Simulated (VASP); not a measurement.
# CrSeS in VASP: single point with PBE

Aim: the single point of CrSeS with PBE.

Everything below comes from runs of VASP 6.6.1. Logs are shortened: lines on timing, memory, paths and dates and some standing lists are left out, and cuts for length are marked.

## 1. The cell of the first run

The cell holds a slab with vacuum, 3 atoms: a = 3.078 Å, b = 3.113 Å, c = 30.258 Å, α = 90.00°, β = 90.00°, γ = 119.63°.

## 2. Single point, PBE (uniaxial x strain -1.5%)

The input, INCAR:

```
ALGO = Normal
DIPOL = 0.5 0.5 0.297
EDIFF = 1E-6
ENCUT = 520
GGA = PE
IDIPOL = 3
ISIF = 2
ISMEAR = -1
LASPH = T
LCHARG = F
LDIPOL = T
LREAL = F
LWAVE = F
NBANDS = 19
NELM = 60
PREC = Accurate
SIGMA = 0.02
```

The input, KPOINTS:

```
k-points
0
Gamma
  12 12 1
```

The input, POSCAR:

```
CrSeS
1.0
    3.0776794711      0.0000000000      0.0000000000
   -1.5388397355      2.7059376717      0.0000000000
    0.0000000000      0.0000000000     30.2576682784
Cr S Se
1 1 1
Direct
    0.3338231119      0.6676462238      0.2994200388
    0.6664143152      0.3328286304      0.3463687609
    0.6664292396      0.3328584791      0.2465469795
```

Potentials or basis: VASP PAW PBE potentials, release 64 (Cr_pv, S, Se).

The run is started by

```sh
> cat potpaw_PBE.64/Cr_pv/POTCAR potpaw_PBE.64/S/POTCAR potpaw_PBE.64/Se/POTCAR > POTCAR
> mpirun -np 1 vasp_std > vasp.out
```

OUTCAR:

```text
EDIFF = 1E-6
   ENCUT = 520
   GGA = PE
   ISIF = 2
   ISMEAR = -1
   LASPH = T
   LREAL = F
   NELM = 60
   PREC = Accurate

 ion  position               nearest neighbor table
   1  0.334  0.668  0.299-   2 2.28   2 2.28   2 2.29   3 2.40   3 2.40   3 2.41
   2  0.666  0.333  0.346-   1 2.28   1 2.28   1 2.29
   3  0.666  0.333  0.247-   1 2.40   1 2.40   1 2.41

  LATTYP: Found a base centered orthorhombic cell.
 ALAT       =     3.0776794711
 B/A-ratio  =     1.7584272158
 C/A-ratio  =     9.8313253744

  Lattice vectors:

 A1 = (   1.5388397355,  -2.7059376717,   0.0000000000)
 A2 = (   1.5388397356,   2.7059376717,   0.0000000000)
 A3 = (   0.0000000000,   0.0000000000,  30.2576682784)

Analysis of symmetry for initial positions (statically):
=====================================================================
 Subroutine PRICEL returns:
 Original cell was already a primitive cell.

 Routine SETGRP: Setting up the symmetry group for a
 base centered orthorhombic supercell.

 Subroutine GETGRP returns: Found  2 space group operations
 (whereof  2 operations were pure point group operations)
 out of a pool of  8 trial point group operations.

The static configuration has the point symmetry C_1h.

Analysis of symmetry for dynamics (positions and initial velocities):
=====================================================================
 Subroutine PRICEL returns:
 Original cell was already a primitive cell.

 Routine SETGRP: Setting up the symmetry group for a
 base centered orthorhombic supercell.

 Subroutine GETGRP returns: Found  2 space group operations
 (whereof  2 operations were pure point group operations)
 out of a pool of  8 trial point group operations.

The dynamic configuration has the point symmetry C_1h.

 Subroutine INISYM returns: Found  2 space group operations
 (whereof  2 operations are pure point group operations),
 and found     1 'primitive' translations

----------------------------------------------------------------------------------------

                                     Primitive cell

  volume of cell :     251.9861

  direct lattice vectors                    reciprocal lattice vectors
     3.077679471  0.000000000  0.000000000     0.324920126  0.184778831  0.000000000
    -1.538839736  2.705937672  0.000000000     0.000000000  0.369557662  0.000000000
     0.000000000  0.000000000 30.257668278     0.000000000  0.000000000  0.033049473

  length of vectors
     3.077679471  3.112896788 30.257668278     0.373786442  0.369557662  0.033049473

  position of ions in fractional coordinates (direct lattice)
     0.333823112  0.667646224  0.299420039
     0.666414315  0.332828630  0.346368761
     0.666429240  0.332858479  0.246546980

  ion indices of the primitive-cell ions
   primitive index   ion index
                 1           1
                 2           2
                 3           3

----------------------------------------------------------------------------------------

 KPOINTS: k-points

Automatic generation of k-mesh.
 Grid dimensions read from file:
 generate k-points for:   12   12    1

 Generating k-lattice:

  Cartesian coordinates                     Fractional coordinates (reciprocal lattice)
     0.027076677  0.015398236  0.000000000     0.083333333  0.000000000  0.000000000
     0.000000000  0.030796472  0.000000000     0.000000000  0.083333333  0.000000000
     0.000000000  0.000000000  0.033049473     0.000000000  0.000000000  1.000000000

  Length of vectors
     0.031148870  0.030796472  0.033049473

  Shift w.r.t. Gamma in fractional coordinates (k-lattice)
     0.000000000  0.000000000  0.000000000

 Subroutine IBZKPT returns following result:
 ===========================================

 Found     43 irreducible k-points:

 Following reciprocal coordinates:
            Coordinates               Weight
  0.000000  0.000000  0.000000      1.000000
  0.083333  0.000000  0.000000      4.000000
  0.166667  0.000000  0.000000      4.000000
  0.250000  0.000000  0.000000      4.000000
  0.333333  0.000000  0.000000      4.000000
  0.416667  0.000000  0.000000      4.000000
[... 16 lines left out ...]
  0.333333  0.166667  0.000000      4.000000
  0.416667  0.166667  0.000000      4.000000
 [... further k-points ...]
   k-points           NKPTS =     43   k-points in BZ     NKDIM =     43   number of bands    NBANDS=     19
   number of dos      NEDOS =    301   number of ions     NIONS =      3
   total plane-waves  NPLWV = 138240
   dimension x,y,z NGX =    24 NGY =   24 NGZ =  240
   dimension x,y,z NGXF=    48 NGYF=   48 NGZF=  480
   ions per type =               1   1   1
   NGX,Y,Z   is equivalent  to a cutoff of  12.96, 12.82, 13.19 a.u.
   NGXF,Y,Z  is equivalent  to a cutoff of  25.93, 25.63, 26.37 a.u.
 SYSTEM =  unknown system
   PREC   = accura    normal or accurate (medium, high low for compatibility)
   ISTART =      0    job   : 0-new  1-cont  2-samecut
   ICHARG =      2    charge: 1-file 2-atom 10-const
   ISPIN  =      1    spin polarized calculation?
   LNONCOLLINEAR =      F non collinear calculations
   LSORBIT =      F    spin-orbit coupling
   LASPH  =      T    aspherical Exc in radial PAW
   ENCUT  =  520.0 eV  38.22 Ry    6.18 a.u.   5.72  5.79 56.26*2*pi/ulx,y,z
   NELM   =     60;   NELMIN=  2; NELMDL= -5     # of ELM steps
   EDIFF  = 0.1E-05   stopping-criterion for ELM
   LREAL  =      F    real-space projection
   EDIFFG = 0.1E-04   stopping-criterion for IOM
   NSW    =      0    number of steps for IOM
   IBRION =     -1    ionic relax: 0-MD 1-quasi-New 2-CG
   NFREE  =      0    steps in history (QN), initial steepest desc. (CG)
   ISIF   =      2    stress and relaxation
   ISYM   =      2    0-nonsym 1-usesym 2-fastsym
   POTIM  = 0.5000    time-step for ionic-motion
   TEBEG  =    0.0;   TEEND  =   0.0 temperature during run
   PSTRESS=    0.0 pullay stress
   NELECT =      24.0000    total number of electrons
   NUPDOWN=      -1.0000    fix difference up-down
   EMIN   =  10.00;   EMAX   =-10.00  energy-range for DOS
   EFERMI =   0.00;   METHOD = LEGACY
   ISMEAR =    -1;   SIGMA  =   0.02  broadening in eV -4-tet -1-fermi 0-gaus
   EFERMI_NEDOS =   21; number of points for ismear=-14 and -15
   IALGO  =     38    algorithm
   IMIX   =      4    mixing-type and parameters
     AMIX     =   0.40;   BMIX     =  1.00
     AMIX_MAG =   1.60;   BMIX_MAG =  1.00
  volume/ion in A,a.u.               =      84.00       566.83
  Fermi-wavevector in a.u.,A,eV,Ry     =   0.747629  1.412815  7.604972  0.558950
  Thomas-Fermi vector in A             =   1.843729
   LORBIT       =      0    0 simple, 1 ext, 2 COOP (PROOUT), +10 PAW based schemes
   GGA     = PE    functional components
   LHFCALC =     F    Hartree Fock is set to
   AEXX    =    0.0000 exact exchange contribution
   IVDW    =     0    specifies the selected vdW correction
   LEPSILON=     F    determine dielectric tensor
   LRPA    =     F    only Hartree local field effects (RPA)
 non-spin polarized calculation
  energy-cutoff  :      520.00
  volume of cell :      251.99
 maximum number of plane-waves:      6840
   NGX = 11   NGY = 11   NGZ =113

 dipolmoment           0.000000      0.000000     -0.000003 electrons x Angstroem

 number of electron      23.9999997 magnetization

 dipolmoment           0.000000      0.000000      0.037237 electrons x Angstroem

 Free energy of the ion-electron system (eV)
  ---------------------------------------------------
  ext. energy  EPLUGINS =         0.00000000
  ---------------------------------------------------
  free energy    TOTEN  =       -18.83610918 eV

  energy without entropy =      -18.83610918  energy(sigma->0) =      -18.83610918

 E-fermi :  -2.7743     XC(G=0):  -2.5739

 val. band max:       -3.1800062806   @ k =   0.3333   0.3333   0.0000
 cond. band min:      -2.2997426423   @ k =   0.3333   0.3333   0.0000
 fundamental gap:      0.8802636383
 Fermi energy:        -2.7742602230

 k-point     1 :       0.0000    0.0000    0.0000
  band No.  band energies     occupation
      1     -46.1104      2.00000
      2     -46.0446      2.00000
      3     -46.0195      2.00000
      4     -18.1330      2.00000
      5     -16.6451      2.00000
      6      -8.8377      2.00000
[... 11 lines left out ...]
     18       2.1630      0.00000
     19       2.3497      0.00000

 k-point     2 :       0.0833    0.0000    0.0000
  band No.  band energies     occupation
      1     -46.1090      2.00000
      2     -46.0478      2.00000
      3     -46.0256      2.00000
      4     -18.0206      2.00000
      5     -16.5619      2.00000
      6      -8.7267      2.00000
[... 11 lines left out ...]
     18       2.3114      0.00000
     19       2.4955      0.00000

 k-point     3 :       0.1667    0.0000    0.0000
  band No.  band energies     occupation
      1     -46.1052      2.00000
      2     -46.0603      2.00000
      3     -46.0387      2.00000
      4     -17.6938      2.00000
      5     -16.3214      2.00000
      6      -8.4178      2.00000
[... 11 lines left out ...]
     18       2.7443      0.00000
     19       2.9088      0.00000

 k-point     4 :       0.2500    0.0000    0.0000
  band No.  band energies     occupation
      1     -46.1000      2.00000
      2     -46.0845      2.00000
      3     -46.0495      2.00000
      4     -17.1880      2.00000
      5     -15.9545      2.00000
      6      -8.0229      2.00000
[... 11 lines left out ...]
     18       3.4458      0.00000
     19       3.5658      0.00000

 k-point     5 :       0.3333    0.0000    0.0000
  band No.  band energies     occupation
      1     -46.1112      2.00000
      2     -46.0947      2.00000
      3     -46.0575      2.00000
      4     -16.5811      2.00000
      5     -15.5264      2.00000
      6      -8.2539      2.00000
[... 11 lines left out ...]
     18       3.9818      0.00000
     19       4.3956      0.00000

 k-point     6 :       0.4167    0.0000    0.0000
  band No.  band energies     occupation
      1     -46.1311      2.00000
      2     -46.0909      2.00000
      3     -46.0629      2.00000
      4     -16.0313      2.00000
      5     -15.1549      2.00000
      6      -9.0929      2.00000
[... 11 lines left out ...]
     18       4.3523      0.00000
     19       4.4267      0.00000

 k-point     7 :       0.5000    0.0000    0.0000
  band No.  band energies     occupation
      1     -46.1385      2.00000
      2     -46.0895      2.00000
      3     -46.0648      2.00000
      4     -15.7945      2.00000
      5     -15.0012      2.00000
      6      -9.4613      2.00000
[... 11 lines left out ...]
     18       4.2517      0.00000
     19       4.3766      0.00000

 k-point     8 :       0.0000    0.0833    0.0000
  band No.  band energies     occupation
      1     -46.1091      2.00000
      2     -46.0518      2.00000
      3     -46.0211      2.00000
      4     -18.0240      2.00000
      5     -16.5651      2.00000
      6      -8.7295      2.00000
[... 256 lines left out ...]
 k-point    20 :       0.0833    0.1667    0.0000
  band No.  band energies     occupation
      1     -46.1023      2.00000
      2     -46.0858      2.00000
      3     -46.0327      2.00000
      4     -17.4032      2.00000
      5     -16.1139      2.00000
      6      -8.1649      2.00000
[... 11 lines left out ...]
     18       3.1542      0.00000
     19       3.2934      0.00000

 k-point    21 :       0.1667    0.1667    0.0000
  band No.  band energies     occupation
      1     -46.1023      2.00000
      2     -46.0977      2.00000
      3     -46.0461      2.00000
      4     -16.9323      2.00000
      5     -15.7755      2.00000
      6      -7.8971      2.00000
[... 11 lines left out ...]
     18       3.8442      0.00000
     19       3.9441      0.00000

 k-point    22 :       0.2500    0.1667    0.0000
  band No.  band energies     occupation
      1     -46.1173      2.00000
      2     -46.0932      2.00000
      3     -46.0614      2.00000
      4     -16.3724      2.00000
      5     -15.3812      2.00000
      6      -8.1896      2.00000
[... 11 lines left out ...]
     18       4.2378      0.00000
     19       4.3893      0.00000

 k-point    23 :       0.3333    0.1667    0.0000
  band No.  band energies     occupation
      1     -46.1275      2.00000
      2     -46.0898      2.00000
      3     -46.0739      2.00000
      4     -15.8717      2.00000
      5     -15.0385      2.00000
      6      -8.7798      2.00000
[... 11 lines left out ...]
     18       4.3595      0.00000
     19       4.9596      0.00000

 k-point    24 :       0.4167    0.1667    0.0000
  band No.  band energies     occupation
      1     -46.1299      2.00000
      2     -46.0884      2.00000
      3     -46.0805      2.00000
      4     -15.6504      2.00000
      5     -14.8895      2.00000
      6      -9.0770      2.00000
[... 11 lines left out ...]
     18       4.3590      0.00000
     19       5.2935      0.00000

 [... further k-points ...]

------------------------ aborting loop because EDIFF is reached ----------------------------------------

 vacuum level on the upper side and lower side of the slab       (xc-potential included)         0.391        -0.405

  FORCE on cell =-STRESS in cart. coord.  units (eV):
  Direction    XX          YY          ZZ          XY          YZ          ZX
  --------------------------------------------------------------------------------------
  -------------------------------------------------------------------------------------
  Total        1.1845527      0.5209470      0.8632597      0.0000000      0.0038768      0.0000000
  in kB        7.5316190      3.3122833      5.4887751      0.0000000      0.0246494      0.0000000
  external PRESSURE =       5.4442258 kB  Pullay stress =       0.0000000 kB

 VOLUME and BASIS-vectors are now :
 -----------------------------------------------------------------------------
  energy-cutoff  :      520.00
  volume of cell :      251.99
      direct lattice vectors                 reciprocal lattice vectors
     3.077679471  0.000000000  0.000000000     0.324920126  0.184778831  0.000000000
    -1.538839736  2.705937672  0.000000000     0.000000000  0.369557662  0.000000000
     0.000000000  0.000000000 30.257668278     0.000000000  0.000000000  0.033049473

 POSITION                                       TOTAL-FORCE (eV/Angst)
 -----------------------------------------------------------------------------------
      0.00000      1.80661      9.05975         0.000000      0.016046      0.101856
      1.53884      0.90061     10.48031        -0.000000     -0.007189      0.236583
      1.53884      0.90069      7.45994        -0.000000     -0.008857     -0.338439
 -----------------------------------------------------------------------------------
    total drift:                                0.000000      0.000134     -0.001075

  FREE ENERGIE OF THE ION-ELECTRON SYSTEM (eV)
  ---------------------------------------------------
  free  energy   TOTEN  =       -18.8361091793 eV

  energy  without entropy=      -18.8361091793  energy(sigma->0) =      -18.83610918

 vacuum level on the upper side and lower side of the slab         2.776         1.967
```

It took 9.5 min on 1 thread of Oxide Virtual Turin-like, shared host; peak memory 0.48 GiB.

What came out:

| Quantity | Value |
| --- | --- |
| Free energy | -18.8361 eV |
| Largest force | 0.339 eV/Å |
| Band gap on the k mesh | 0.88 eV |

Forces on the atoms (eV/Å):
```
Cr   0.000  0.016  0.102
S    0.000 -0.007  0.237
Se   0.000 -0.009 -0.338
```

Levels at points of the mesh, in eV from the valence-band top:
```
           k point  band 10  band 11  band 12  band 13  band 14  band 15
(0.00, 0.00, 0.00)    -0.94    -0.86    -0.01     2.77     2.86     3.19
(0.50, 0.00, 0.00)    -1.61    -0.78    -0.65     1.14     1.43     3.10
(0.00, 0.50, 0.00)    -1.67    -0.69    -0.61     1.17     1.39     3.10
```

Caveat: the cell differs from its parent crystal (uniaxial x strain -1.5%). Spin polarisation is off, so any magnetic state and its effect on volume and gap are missing.
